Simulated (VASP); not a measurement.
Cu: relaxation of cell and atoms with PBEsol

The system is Cu.

```xyz
4
Lattice="2.5308 0.0000 0.0000 -1.2654 2.1917 0.0000 0.0000 0.0000 8.2618" Properties=species:S:1:pos:R:3 pbc="T T T"
Cu    0.0000    0.0000    0.0000
Cu    0.0000    1.4611    2.0655
Cu    0.0000    0.0000    4.1309
Cu    1.2654    0.7306    6.1964
```

This isn't the form of Cu at room conditions, which is fcc.

- Program: VASP 6.6.1
- Task: relaxation of cell and atoms
- Functional: PBEsol
- Potentials or basis: VASP PAW PBE potentials, release 64 (Cu)
- Cutoff: 600 eV
- k mesh: 9 × 9 × 3
- Occupations: gaussian, width 0.05 eV
- Spin: no spin polarisation
- Dipole correction: no
- Further INCAR settings: ALGO = Normal; EDIFF = 1e-07; IBRION = 2; EDIFFG = -0.05; NSW = 50; ISIF = 3

- Relaxed volume: 11.35 Å³/atom
- Relaxed cell: a = 2.520 Å, b = 2.520 Å, c = 8.260 Å, α = 90.00°, β = 90.00°, γ = 120.00°
- Space group after relaxing (to 0.1 Å): P6_3/mmc (No. 194)
- Energy gained by relaxing: 0.5 meV/atom
- Ionic steps: 3
- Pressure after relaxing: 0.2 GPa
- Band gap on the k mesh: zero (bands 22 and 23 overlap by 5.15 eV)

Stress tensor (GPa, compression positive):
```
-0.02  0.00  0.00
 0.00 -0.02  0.00
 0.00  0.00  0.62
```

Step by step:
```tsv
step	energy change (eV)	largest force (eV/Å)	pressure (GPa)	volume (Å³)
1	0.0000	0.0000	-1.10	45.83
2	-0.0019	0.0000	0.63	45.31
3	-0.0021	0.0000	0.20	45.42
```

Final structure:
```cif
data_structure
_symmetry_space_group_name_H-M 'P 1'
_symmetry_Int_Tables_number 1
_cell_length_a 2.5197
_cell_length_b 2.5197
_cell_length_c 8.2601
_cell_angle_alpha 90.000
_cell_angle_beta 90.000
_cell_angle_gamma 120.000
_cell_volume 45.42
loop_
_atom_site_label
_atom_site_type_symbol
_atom_site_fract_x
_atom_site_fract_y
_atom_site_fract_z
_atom_site_occupancy
Cu1 Cu 0.00000 0.00000 0.00000 1
Cu2 Cu 0.33333 0.66667 0.25000 1
Cu3 Cu 0.00000 0.00000 0.50000 1
Cu4 Cu 0.66667 0.33333 0.75000 1
```

Levels at points of the mesh, in eV from the Fermi level:
```tsv
k point	band 18	band 19	band 20	band 21	band 22	band 23	band 24	band 25	band 26
(0.00, 0.00, 0.00)	-2.13	-2.13	-1.95	-1.95	-1.66	-1.66	-1.14	3.93	12.70
```

Wall time 98 s on 1 thread of Intel(R) Xeon(R) 6975P-C (Granite Rapids) (shared host), peak memory 0.18 GiB.

Caveat: the PAW data sets were made with another functional, which shifts forces and pressure a little.
